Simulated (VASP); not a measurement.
## Zr3W4Se: relaxation of cell and atoms with PBE

The system is Zr3W4Se.

```
Zr W Se
1.0
     3.24000    0.00000    0.00000
     0.00000    3.24000    0.00000
     0.00000    0.00000   13.50000
Zr W Se
3 4 1
Cartesian
  0.0000 0.0000 6.7500
  1.6200 1.6200 11.6775
  1.6200 1.6200 1.8225
  0.0000 0.0000 3.6450
  1.6200 1.6200 5.1975
  1.6200 1.6200 8.3025
  0.0000 0.0000 9.8550
  0.0000 0.0000 0.0000
```

```json
{"Program": "VASP 6.6.1", "Task": "relaxation of cell and atoms", "Functional": "PBE", "Potentials or basis": "VASP PAW PBE potentials, release 64 (Zr_sv, W_sv, Se)", "Cutoff": "600 eV", "k mesh": "5 × 5 × 2", "Occupations": "gaussian, width 0.2 eV", "Spin": "no spin polarisation", "Dipole correction": "no", "Further INCAR settings": "ALGO = Normal; EDIFF = 1e-07; IBRION = 2; EDIFFG = -0.08; NSW = 36; ISIF = 3"}
```

```json
{
 "Relaxed volume": "18.60 Å³/atom",
 "Relaxed cell": "a = 3.251 Å, b = 3.251 Å, c = 14.073 Å, α = 90.00°, β = 90.00°, γ = 90.00°",
 "Space group after relaxing (to 0.1 Å)": "P4/mmm (No. 123)",
 "Energy gained by relaxing": "93.7 meV/atom",
 "Ionic steps": "10",
 "Pressure after relaxing": "-0.1 GPa",
 "Largest force after relaxing": "0.079 eV/Å",
 "Band gap on the k mesh": "zero (bands 49 and 50 overlap by 0.64 eV)"
}
```

Forces on the atoms (eV/Å):
```
Zr   0.000  0.000  0.000
Zr   0.000  0.000  0.079
Zr   0.000  0.000 -0.079
W    0.000  0.000  0.042
W    0.000  0.000 -0.048
W    0.000  0.000  0.048
W    0.000  0.000 -0.042
Se   0.000  0.000  0.000
```

Stress tensor (GPa, compression positive):
```
-0.19  0.00  0.00
 0.00 -0.19  0.00
 0.00  0.00 -0.07
```

The path:
```tsv
step	energy change (eV)	largest force (eV/Å)	pressure (GPa)	volume (Å³)
1	0.0000	3.0762	7.83	141.72
2	-0.2730	0.6245	-11.36	160.19
3	-0.5313	1.4162	-4.69	152.15
4	-0.6615	1.0406	3.34	147.12
5	-0.7189	0.4887	0.21	148.84
6	-0.7397	0.2363	-0.05	148.96
7	-0.7418	0.1362	-0.14	149.01
8	-0.7458	0.0868	0.13	148.71
9	-0.7481	0.1106	0.56	148.25
10	-0.7495	0.0795	-0.15	148.77
```

Final structure:
```
CELL_PARAMETERS angstrom
3.25141 0.00000 0.00000
0.00000 3.25141 0.00000
0.00000 0.00000 14.07251
ATOMIC_POSITIONS crystal
Zr 0.00000 0.00000 0.50000
Zr 0.50000 0.50000 0.86407
Zr 0.50000 0.50000 0.13593
W 0.00000 0.00000 0.26917
W 0.50000 0.50000 0.37128
W 0.50000 0.50000 0.62872
W 0.00000 0.00000 0.73083
Se 0.00000 0.00000 0.00000
```

Levels at points of the mesh, in eV from the Fermi level:
```
           k point  band 45  band 46  band 47  band 48  band 49  band 50  band 51  band 52  band 53  band 54
(0.00, 0.00, 0.00)    -0.26    -0.26    -0.23    -0.23    -0.20    -0.07     0.44     0.44     1.11     1.23
(0.00, 0.00, 0.50)    -0.26    -0.26    -0.23    -0.23    -0.20    -0.07     0.59     0.59     0.95     0.97
```

Wall time 11 min on 1 thread of Intel(R) Xeon(R) 6975P-C (Granite Rapids), on a shared host, peak memory 0.35 GiB.

Caveat: the k points lie up to 0.39 Å⁻¹ apart in the final cell, too coarse for converged energies and pressures of a metal; spin-orbit coupling is left out, which moves the levels of the heavy elements; the relaxation stopped at a loose force limit of 0.08 eV/Å, so its end isn't a converged minimum.
